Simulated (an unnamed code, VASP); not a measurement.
**SnO2: VASP beside the unnamed code**

The input POSCAR:

```
SnO2
1.0
    4.7880040000      0.0000000000      0.0000000000
    0.0000000000      4.8665820000      0.0000000000
    0.0000000000      0.0000000000      3.2408980000
Sn O
2 4
Direct
    0.5000000000      0.5000000000      0.5000000000
    0.0000000000      0.0000000000      0.0000000000
    0.2918550000      0.3210420000      0.0000000000
    0.7918550000      0.1789580000      0.5000000000
    0.2081450000      0.8210420000      0.5000000000
    0.7081450000      0.6789580000      0.0000000000
```

Contents of INCAR.step1:

```
PREC = Accurate
ENCUT = 660
ISMEAR = 0
SIGMA = 0.1
LREAL = False
LASPH = True
NELM = 120
NBANDS = 35
GGA = PE
ALGO = Normal
EDIFF = 1E-5
LWAVE = True
LCHARG = False
GGA_COMPAT = False
```

Contents of INCAR.step2:

```
PREC = Accurate
ENCUT = 660
EDIFF = 1E-6
ISMEAR = 0
SIGMA = 0.1
LREAL = False
LASPH = True
NELM = 120
ALGO = Normal
ISIF = 2
LWAVE = False
LCHARG = False
METAGGA = R2SCAN
LMIXTAU = True
LUSE_VDW = True
IVDW_NL = 2
BPARAM = 11.95
CPARAM = 0.0093
NBANDS = 35
ISTART = 1
GGA_COMPAT = False
```

File KPOINTS:

```
Automatic mesh
0
Gamma
  4 4 6
```

Input for the unnamed code:

```yaml
crystal:
  lattice:
    - [4.788004, 0.0, 0.0]
    - [0.0, 4.866582, 0.0]
    - [0.0, 0.0, 3.240898]
  atoms:
    - { symbol: Sn, position: [0.5, 0.5, 0.5] }
    - { symbol: Sn, position: [0.0, 0.0, 0.0] }
    - { symbol: O, position: [0.291855, 0.321042, 0.0] }
    - { symbol: O, position: [0.791855, 0.178958, 0.5] }
    - { symbol: O, position: [0.208145, 0.821042, 0.5] }
    - { symbol: O, position: [0.708145, 0.678958, 0.0] }
basis:
  ecutwfc: 500
kpoints:
  mp_grid: { grid: [4, 4, 6] }
hamiltonian:
  xc: r2scan
  dispersion: rvv10
  pseudopotentials: { kind: paw, paw: { folder: soft_1 } }
scf:
  occupations: { method: gaussian, width: 0.1 }
output:
  forces: true
  stress: true
  eigenvalues: true
```

Alike in both runs: task single point; functional r2SCAN; dispersion rVV10; k mesh 4 × 4 × 6; occupations gaussian, width 0.1 eV; no spin polarisation.

```csv
,VASP,unnamed code
version,VASP 6.6.1,unnamed code
potentials or method,"VASP PAW PBE potentials, release 64 (Sn_d, O)","scalar-relativistic, plane waves, PAW"
plane-wave cutoff (eV),660,500
valence electrons in the cell,52,52
```

The unnamed code gave:

* gap on the k mesh at the Fermi level (eV): 1.39
* least direct gap on the mesh (eV): 1.39
* pressure (GPa): -9.7
* traceless stress, the component that is largest in VASP (GPa): -1.16
* rms of the force components (eV/Å): 0.061

Estimate VASP's values.

gap on the k mesh at the Fermi level (eV): 1.40; least direct gap on the mesh (eV): 1.40; pressure (GPa): -8.7; traceless stress, the component that is largest in VASP (GPa): -0.78; rms of the force components (eV/Å): 0.053.

VASP's potentials were made for PBE, not for r2SCAN. Atom by atom the forces differ by 0.016 eV/Å (rms over components).

How long it took:

|  | VASP | unnamed code |
| --- | --- | --- |
| wall time | not given | 6.7 s |
| run on | 1 core | 4 threads |
| processor | virtual AMD Turin | Intel Xeon Platinum 8259CL (Skylake/Cascade Lake) |
| launch command | `mpirun -np 1 vasp_std > vasp.out` | `dft run input.yaml --threads 4 --pin off --max-ram 10240MiB --backend cpu --events-out ev --progress --plain --runs-dir out` |

Each run was timed once on a host shared with other jobs, which can slow it. A run may also have computed things that aren't shown. The unnamed code was a development build.
